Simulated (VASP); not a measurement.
# V4O in VASP: notebook, part 2 of 2

VASP 6.6.1. The steps go on from the part before.

## 3. Single point, PBE

File INCAR:

```
PREC = Accurate ; ENCUT = 520
EDIFF = 1E-6 ; ISMEAR = 0
SIGMA = 0.1 ; LREAL = False
LASPH = True ; NELM = 60
ALGO = Normal ; ISIF = 2
LWAVE = False ; LCHARG = False
LDIPOL = True ; IDIPOL = 3
DIPOL = 0.5 0.5 0.341 ; GGA = PE
NBANDS = 37
```

File KPOINTS:

```
Automatic mesh
0
Gamma
  9 9 1
```

File POSCAR:

```
V4O
1.0
    2.9971751491      0.0000000000      0.0000000000
    0.0000000000      2.9971751491      0.0000000000
    0.0000000000      0.0000000000     21.3333819395
V O
4 1
Direct
    0.5000000000      0.5000000000      0.1874995728
    0.0000000000      0.0000000000      0.2577457053
    0.5000000000      0.5000000000      0.3267158760
    0.0000000000      0.0000000000      0.3906263884
    0.0000000000      0.0000000000      0.5429697913
```

Potentials or basis: VASP PAW PBE potentials, release 64 (V_sv, O).

Command:

```bash
> cat potpaw_PBE.64/V_sv/POTCAR potpaw_PBE.64/O/POTCAR > POTCAR
> mpirun -np 1 vasp_std > vasp.out
```

OUTCAR:

```text
PREC = Accurate
   ENCUT = 520
   EDIFF = 1E-6
   ISMEAR = 0
   LREAL = False
   LASPH = True
   NELM = 60
   ISIF = 2
   GGA = PE

 ion  position               nearest neighbor table
   1  0.500  0.500  0.187-   2 2.60   2 2.60   2 2.60   2 2.60
   2  0.000  0.000  0.258-   3 2.58   3 2.58   3 2.58   3 2.58   1 2.60   1 2.60   1 2.60   1 2.60
                             4 2.83
   3  0.500  0.500  0.327-   4 2.52   4 2.52   4 2.52   4 2.52   2 2.58   2 2.58   2 2.58   2 2.58

   4  0.000  0.000  0.391-   3 2.52   3 2.52   3 2.52   3 2.52   2 2.83
   5  0.000  0.000  0.543-

  LATTYP: Found a simple tetragonal cell.
 ALAT       =     2.9971751491
 C/A-ratio  =     7.1178295823

  Lattice vectors:

 A1 = (   2.9971751491,   0.0000000000,   0.0000000000)
 A2 = (   0.0000000000,   2.9971751491,   0.0000000000)
 A3 = (   0.0000000000,   0.0000000000,  21.3333819395)

Analysis of symmetry for initial positions (statically):
=====================================================================
 Subroutine PRICEL returns:
 Original cell was already a primitive cell.

 Routine SETGRP: Setting up the symmetry group for a
 simple tetragonal supercell.

 Subroutine GETGRP returns: Found  8 space group operations
 (whereof  8 operations were pure point group operations)
 out of a pool of 16 trial point group operations.

The static configuration has the point symmetry C_4v.

Analysis of symmetry for dynamics (positions and initial velocities):
=====================================================================
 Subroutine PRICEL returns:
 Original cell was already a primitive cell.

 Routine SETGRP: Setting up the symmetry group for a
 simple tetragonal supercell.

 Subroutine GETGRP returns: Found  8 space group operations
 (whereof  8 operations were pure point group operations)
 out of a pool of 16 trial point group operations.

The dynamic configuration has the point symmetry C_4v.

 Subroutine INISYM returns: Found  8 space group operations
 (whereof  8 operations are pure point group operations),
[... 119 lines left out ...]
   AEXX    =    0.0000 exact exchange contribution
   IVDW    =     0    specifies the selected vdW correction
   LEPSILON=     F    determine dielectric tensor
   LRPA    =     F    only Hartree local field effects (RPA)
 non-spin polarized calculation
 Gauss-broadening in eV      SIGMA  =   0.10
  energy-cutoff  :      520.00
  volume of cell :      191.64
 maximum number of plane-waves:      5215
 NGX is ok and might be reduce to    24
   NGX = 11   NGY = 11   NGZ = 79

 dipolmoment           0.000000      0.000000     -0.241505 electrons x Angstroem

 number of electron      57.9999986 magnetization

 dipolmoment           0.000000      0.000000      0.275583 electrons x Angstroem

 Free energy of the ion-electron system (eV)
  ---------------------------------------------------
  ext. energy  EPLUGINS =         0.00000000
  ---------------------------------------------------
  free energy    TOTEN  =       -34.91208572 eV

  energy without entropy =      -34.85664454  energy(sigma->0) =      -34.88436513

 E-fermi :  -1.4009     XC(G=0):  -5.4444

 val. band max:       -1.4066180104   @ k =   0.3333   0.0000   0.0000
 cond. band min:      -1.3969751188   @ k =   0.0000   0.0000   0.0000
 fundamental gap:      0.0096428916
 Fermi energy:        -1.4008790133

 k-point     1 :       0.0000    0.0000    0.0000
  band No.  band energies     occupation
      1     -65.7333      2.00000
      2     -65.7204      2.00000
      3     -65.2736      2.00000
      4     -65.0266      2.00000
      5     -39.6875      2.00000
      6     -39.6243      2.00000
[... 589 lines left out ...]
     36       0.8878      0.00000
     37       0.9209      0.00000

------------------------ aborting loop because EDIFF is reached ----------------------------------------

 vacuum level on the upper side and lower side of the slab       (xc-potential included)         2.605        -2.882

  FORCE on cell =-STRESS in cart. coord.  units (eV):
  Direction    XX          YY          ZZ          XY          YZ          ZX
  --------------------------------------------------------------------------------------
  -------------------------------------------------------------------------------------
  Total       -4.8449351     -4.8449351     -4.1293753      0.0000000      0.0000000      0.0000000
  in kB      -40.5055555    -40.5055555    -34.5231953      0.0000000      0.0000000      0.0000000
  external PRESSURE =     -38.5114354 kB  Pullay stress =       0.0000000 kB

 VOLUME and BASIS-vectors are now :
 -----------------------------------------------------------------------------
  energy-cutoff  :      520.00
  volume of cell :      191.64
      direct lattice vectors                 reciprocal lattice vectors
     2.997175149  0.000000000  0.000000000     0.333647501  0.000000000  0.000000000
     0.000000000  2.997175149  0.000000000     0.000000000  0.333647501  0.000000000
     0.000000000  0.000000000 21.333381940     0.000000000  0.000000000  0.046874893

 POSITION                                       TOTAL-FORCE (eV/Angst)
 -----------------------------------------------------------------------------------
      1.49859      1.49859      4.00000         0.000000      0.000000      0.574078
      0.00000      0.00000      5.49859         0.000000      0.000000     -0.659457
      1.49859      1.49859      6.96995        -0.000000     -0.000000     -0.238099
      0.00000      0.00000      8.33338         0.000000      0.000000      1.507982
      0.00000      0.00000     11.58338         0.000000      0.000000     -1.184503
 -----------------------------------------------------------------------------------
    total drift:                                0.000000      0.000000     -0.001024

  FREE ENERGIE OF THE ION-ELECTRON SYSTEM (eV)
  ---------------------------------------------------
  free  energy   TOTEN  =       -34.9120857158 eV

  energy  without entropy=      -34.8566445438  energy(sigma->0) =      -34.88436513

 vacuum level on the upper side and lower side of the slab         8.011         2.386
```

OSZICAR:

```text
N       E                     dE             d eps       ncg     rms          rms(c)
DAV:   1     0.743585409194E+03    0.74359E+03   -0.36247E+04  1390   0.146E+03
DAV:   2     0.712304748091E+00   -0.74287E+03   -0.73033E+03  1193   0.486E+02
DAV:   3    -0.445824695337E+02   -0.45295E+02   -0.42048E+02  1490   0.114E+02
DAV:   4    -0.476939233148E+02   -0.31115E+01   -0.30685E+01  1364   0.230E+01
[... 27 lines left out ...]
DAV:  32    -0.349120709782E+02   -0.14177E-04   -0.11812E-05  1172   0.197E-02    0.199E-02
DAV:  33    -0.349120784165E+02   -0.74383E-05   -0.70093E-06  1109   0.993E-03    0.140E-02
DAV:  34    -0.349120848109E+02   -0.63944E-05   -0.20829E-06   916   0.690E-03    0.521E-03
DAV:  35    -0.349120860669E+02   -0.12560E-05   -0.10535E-06   784   0.501E-03    0.112E-02
DAV:  36    -0.349120857158E+02    0.35116E-06   -0.63798E-07   731   0.297E-03
   1 F= -.34912086E+02 E0= -.34884365E+02  d E =-.554412E-01
```

Run time: 99 s. Hardware: 1 thread of Intel Xeon 6975P-C (Granite Rapids), shared host; peak memory 0.32 GiB.

What came out:

| Quantity | Value |
| --- | --- |
| Free energy | -34.9121 eV |
| Largest force | 1.508 eV/Å |
| Band gap on the k mesh | zero (band 29 reaches -1.21 eV, above the bottom of band 30 at -1.54 eV) |

Forces in eV/Å, atoms in the order of the input:
```
V    0.000  0.000  0.574
V    0.000  0.000 -0.659
V    0.000  0.000 -0.238
V    0.000  0.000  1.508
O    0.000  0.000 -1.185
```

Levels at points of the mesh, in eV from the Fermi level:
| k point | band 25 | band 26 | band 27 | band 28 | band 29 | band 30 | band 31 | band 32 | band 33 | band 34 |
| --- | --- | --- | --- | --- | --- | --- | --- | --- | --- | --- |
| (0.00, 0.00, 0.00) | -0.06 | 0.00 | 0.14 | 0.14 | 0.19 | 0.27 | 0.27 | 0.36 | 0.36 | 0.92 |

Caveat: the run has no spin polarisation. With open d or f shells a metallic result of PBE can be an artefact of self-interaction; +U or a hybrid may open a gap.

## 4. Single point, PBE

File INCAR:

```
  PREC = Accurate
  ENCUT = 520
  EDIFF = 1E-6
  ISMEAR = 0
  SIGMA = 0.1
  LREAL = F
  LASPH = T
  NELM = 60
  ALGO = Normal
  ISIF = 2
  LWAVE = F
  LCHARG = F
  LDIPOL = T
  IDIPOL = 3
  DIPOL = 0.5 0.5 0.314
  GGA = PE
  NBANDS = 37
```

KPOINTS is that of step 3.

Edit POSCAR of step 3 so:

```diff
@@ -12,2 +12,2 @@
     0.0000000000      0.0000000000      0.3906263884
-    0.0000000000      0.0000000000      0.5429697913
+    0.5000000000      0.5000000000      0.4089075968
```

Command:

```bash
> cat potpaw_PBE.64/V_sv/POTCAR potpaw_PBE.64/O/POTCAR > POTCAR
> mpirun -np 1 vasp_std > vasp.out
```

Run time: 82 s. Hardware: 1 thread of Intel Xeon 6975P-C (Granite Rapids), shared host; peak memory 0.32 GiB.

It converged, with:

```yaml
Free_energy: -42.0904 eV
Largest_force: 6.962 eV/Å
Band_gap_on_the_k_mesh: zero (band 29 reaches 0.96 eV, above the bottom of band 30 at 0.89 eV)
```

Forces in eV/Å, atoms in the order of the input:
```
V    0.000  0.000  0.925
V    0.000  0.000 -1.062
V    0.000  0.000 -6.962
V    0.000  0.000  2.550
O    0.000  0.000  4.549
```

Levels at points of the mesh, in eV from the Fermi level:
```
           k point  band 27  band 28  band 29  band 30  band 31  band 32
(0.00, 0.00, 0.00)    -0.25    -0.20    -0.20    -0.01     0.26     0.26
```

Caveat: the run has no spin polarisation.

## 5. Single point, PBE

File INCAR:

```
ALGO = Normal ; DIPOL = 0.5 0.5 0.323
EDIFF = 1E-7 ; ENCUT = 520
GGA = PE ; IDIPOL = 3
ISIF = 2 ; ISMEAR = 0
LASPH = T ; LCHARG = F
LDIPOL = T ; LREAL = F
LWAVE = F ; NBANDS = 37
NELM = 60 ; PREC = Accurate
SIGMA = 0.1
```

File KPOINTS:

```
k-points
0
Gamma
  9 9 1
```

Edit POSCAR of step 4 so:

```diff
@@ -12,2 +12,2 @@
     0.0000000000      0.0000000000      0.3906263884
-    0.5000000000      0.5000000000      0.4089075968
+    0.5000000000      0.5000000000      0.4548449921
```

Potentials or basis: VASP PAW PBE potentials, release 64 (V_sv, O).

Command:

```bash
> cat potpaw_PBE.64/V_sv/POTCAR potpaw_PBE.64/O/POTCAR > POTCAR
> mpirun -np 1 vasp_std > vasp.out
```

OUTCAR:

```text
EDIFF = 1E-7
   ENCUT = 520
   GGA = PE
   ISIF = 2
   ISMEAR = 0
   LASPH = T
   LREAL = F
   NELM = 60
   PREC = Accurate

 ion  position               nearest neighbor table
   1  0.500  0.500  0.187-   2 2.60   2 2.60   2 2.60   2 2.60
   2  0.000  0.000  0.258-   3 2.58   3 2.58   3 2.58   3 2.58   1 2.60   1 2.60   1 2.60   1 2.60
                             4 2.83
   3  0.500  0.500  0.327-   4 2.52   4 2.52   4 2.52   4 2.52   2 2.58   2 2.58   2 2.58   2 2.58

   4  0.000  0.000  0.391-   3 2.52   3 2.52   3 2.52   3 2.52   2 2.83
   5  0.500  0.500  0.455-

  LATTYP: Found a simple tetragonal cell.
 ALAT       =     2.9971751491
 C/A-ratio  =     7.1178295823

  Lattice vectors:

 A1 = (   2.9971751491,   0.0000000000,   0.0000000000)
 A2 = (   0.0000000000,   2.9971751491,   0.0000000000)
 A3 = (   0.0000000000,   0.0000000000,  21.3333819395)

Analysis of symmetry for initial positions (statically):
=====================================================================
 Subroutine PRICEL returns:
 Original cell was already a primitive cell.

 Routine SETGRP: Setting up the symmetry group for a
 simple tetragonal supercell.

 Subroutine GETGRP returns: Found  8 space group operations
 (whereof  8 operations were pure point group operations)
 out of a pool of 16 trial point group operations.

The static configuration has the point symmetry C_4v.

Analysis of symmetry for dynamics (positions and initial velocities):
=====================================================================
 Subroutine PRICEL returns:
 Original cell was already a primitive cell.

 Routine SETGRP: Setting up the symmetry group for a
 simple tetragonal supercell.

 Subroutine GETGRP returns: Found  8 space group operations
 (whereof  8 operations were pure point group operations)
[... 121 lines left out ...]
  Thomas-Fermi vector in A             =   2.235538
   LORBIT       =      0    0 simple, 1 ext, 2 COOP (PROOUT), +10 PAW based schemes
   GGA     = PE    functional components
   LHFCALC =     F    Hartree Fock is set to
   AEXX    =    0.0000 exact exchange contribution
   IVDW    =     0    specifies the selected vdW correction
   LEPSILON=     F    determine dielectric tensor
   LRPA    =     F    only Hartree local field effects (RPA)
 non-spin polarized calculation
 Gauss-broadening in eV      SIGMA  =   0.10
  energy-cutoff  :      520.00
  volume of cell :      191.64
 maximum number of plane-waves:      5215
 NGX is ok and might be reduce to    24
   NGX = 11   NGY = 11   NGZ = 79

 dipolmoment           0.000000      0.000000     -0.298475 electrons x Angstroem

 number of electron      57.9999989 magnetization

 dipolmoment           0.000000      0.000000      0.172280 electrons x Angstroem

 Free energy of the ion-electron system (eV)
  ---------------------------------------------------
  ext. energy  EPLUGINS =         0.00000000
  ---------------------------------------------------
  free energy    TOTEN  =       -40.07692684 eV

  energy without entropy =      -40.05139202  energy(sigma->0) =      -40.06415943

 E-fermi :  -0.8254     XC(G=0):  -5.0560

 val. band max:       -0.8275402393   @ k =   0.4444   0.0000   0.0000
 cond. band min:      -0.8115622353   @ k =   0.0000   0.0000   0.0000
 fundamental gap:      0.0159780040
 Fermi energy:        -0.8254244863

 k-point     1 :       0.0000    0.0000    0.0000
  band No.  band energies     occupation
      1     -65.5190      2.00000
      2     -65.1834      2.00000
      3     -64.7370      2.00000
      4     -64.5350      2.00000
      5     -39.3525      2.00000
      6     -39.3525      2.00000
[... 589 lines left out ...]
     36       1.3914      0.00000
     37       1.4813      0.00000

------------------------ aborting loop because EDIFF is reached ----------------------------------------

 vacuum level on the upper side and lower side of the slab       (xc-potential included)         1.657        -1.783

  FORCE on cell =-STRESS in cart. coord.  units (eV):
  Direction    XX          YY          ZZ          XY          YZ          ZX
  --------------------------------------------------------------------------------------
  -------------------------------------------------------------------------------------
  Total       -5.8600360     -5.8600360     -8.0745756      0.0000000      0.0000000      0.0000000
  in kB      -48.9921969    -48.9921969    -67.5066151      0.0000000      0.0000000      0.0000000
  external PRESSURE =     -55.1636696 kB  Pullay stress =       0.0000000 kB

 VOLUME and BASIS-vectors are now :
 -----------------------------------------------------------------------------
  energy-cutoff  :      520.00
  volume of cell :      191.64
      direct lattice vectors                 reciprocal lattice vectors
     2.997175149  0.000000000  0.000000000     0.333647501  0.000000000  0.000000000
     0.000000000  2.997175149  0.000000000     0.000000000  0.333647501  0.000000000
     0.000000000  0.000000000 21.333381940     0.000000000  0.000000000  0.046874893

 POSITION                                       TOTAL-FORCE (eV/Angst)
 -----------------------------------------------------------------------------------
      1.49859      1.49859      4.00000         0.000000     -0.000000      0.688870
      0.00000      0.00000      5.49859         0.000000     -0.000000     -0.527854
      1.49859      1.49859      6.96995         0.000000      0.000000     -0.213623
      0.00000      0.00000      8.33338         0.000000     -0.000000      5.053190
      1.49859      1.49859      9.70338         0.000000      0.000000     -5.000583
 -----------------------------------------------------------------------------------
    total drift:                                0.000000     -0.000000     -0.000320

  FREE ENERGIE OF THE ION-ELECTRON SYSTEM (eV)
  ---------------------------------------------------
  free  energy   TOTEN  =       -40.0769268385 eV

  energy  without entropy=      -40.0513920202  energy(sigma->0) =      -40.06415943

 vacuum level on the upper side and lower side of the slab         6.528         3.018
```

It took 1.9 min on 1 thread of Intel Xeon 6975P-C (Granite Rapids), shared host; peak memory 0.33 GiB.

What came out:

```
Free energy            : -40.0769 eV
Largest force          : 5.053 eV/Å
Band gap on the k mesh : zero (band 29 reaches -0.78 eV, above the bottom of band 30 at -0.83 eV)
```

Forces on the atoms (eV/Å):
```
V    0.000  0.000  0.689
V    0.000  0.000 -0.528
V    0.000  0.000 -0.214
V    0.000  0.000  5.053
O    0.000  0.000 -5.001
```

Levels at points of the mesh, in eV from the Fermi level:
| k point | band 25 | band 26 | band 27 | band 28 | band 29 | band 30 | band 31 | band 32 | band 33 | band 34 |
| --- | --- | --- | --- | --- | --- | --- | --- | --- | --- | --- |
| (0.00, 0.00, 0.00) | -1.42 | -0.10 | -0.07 | 0.01 | 0.05 | 0.10 | 0.10 | 0.27 | 0.27 | 0.79 |

Caveat: the run has no spin polarisation.
